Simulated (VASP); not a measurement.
NaWF3, 5 atoms in the cell. It takes space group Pm-3m (No. 221, cubic). Conventional cell: a = 4.343 Å, b = 4.343 Å, c = 4.343 Å, α = 90.00°, β = 90.00°, γ = 90.00°. Na (site symmetry m-3m) has 6 F at 2.17 Å within 2.9 Å. Within 4.0 Å of W (site symmetry m-3m) lie 12 F at 3.07 Å and 8 Na at 3.76 Å. F (site symmetry 4/mmm) has 2 Na at 2.17 Å within 2.9 Å. The cell was generated, and may not be a known phase.

* Program: VASP 6.6.1
* Task: single point
* Functional: PBE
* Potentials or basis: VASP PAW PBE potentials, release 64 (Na_pv, W_sv, F)
* Cutoff: 600 eV
* k mesh: 4 × 4 × 4
* Occupations: gaussian, width 0.1 eV
* Spin: no spin polarisation
* Dipole correction: no
* Further INCAR settings: ALGO = Normal; EDIFF = 1e-06; NBANDS = 29

Potentials or basis: VASP PAW PBE potentials, release 64 (Na_pv, W_sv, F).

Launch:

```console
$ cat potpaw_PBE.64/Na_pv/POTCAR potpaw_PBE.64/W_sv/POTCAR potpaw_PBE.64/F/POTCAR > POTCAR
$ mpirun -np 1 vasp_std > vasp.out
```

Hardware: 1 thread of Intel Xeon 8481C, with other jobs on the host.

**Question.** How long does it take, and how much memory?

**Answer.** Run time: 41 s on 1 thread of Intel Xeon 8481C, on a shared host, peak memory 0.21 GiB. Counts: scf iterations 16, k points 10.
